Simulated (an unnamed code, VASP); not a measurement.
One calculation of Si3Ge, two programs

```xyz
4
Lattice="3.8675 0.0000 0.0000 -1.9338 3.3494 0.0000 0.0000 0.0000 6.3949" Properties=species:S:1:pos:R:3 pbc="T T T"
Ge    0.0000    2.2329    0.0018
Si    1.9338    1.1165    3.1961
Si    0.0000    2.2329    2.4157
Si    1.9338    1.1165    5.5647
```

Alike in both runs: functional r2SCAN; k mesh 9 × 9 × 4; occupations gaussian, width 0.02 eV; no spin polarisation.

The unnamed code relaxed the structure, and its values are those at the end. VASP's run is a single point on that final structure, the one shown.

```csv
,VASP,unnamed code
version,VASP 6.6.1,unnamed code
potentials or method,"VASP PAW PBE potentials, release 64 (Ge_d, Si)","scalar-relativistic, plane waves, PAW"
plane-wave cutoff (eV),550,500
valence electrons in the cell,26,26
```

|  | VASP | unnamed code | unnamed code less VASP |
| --- | --- | --- | --- |
| gap on the k mesh at the Fermi level (eV) | 0.64 | 0.63 | -0.006 |
| least direct gap on the mesh (eV) | 1.01 | 1.01 | -0.002 |
| pressure (GPa) | -0.1 | 0.0 | +0.10 |
| rms of the force components (eV/Å) | 0.008 | 0.000 | -0.0074 |

VASP's potentials were made for PBE, not for r2SCAN.

Cost of the runs:

- unnamed code: 45 s of wall time on 2 threads of an AMD EPYC 7R43 (Zen 3), started by `dft run input.yaml --threads 2 --pin off --max-ram 5120MiB --backend cpu --events-out ev --progress --plain --runs-dir out`.

Each run was timed once on a shared host, so it is rough. The unnamed code's time covers its whole relaxation, of 5 steps. The unnamed code was a development build.
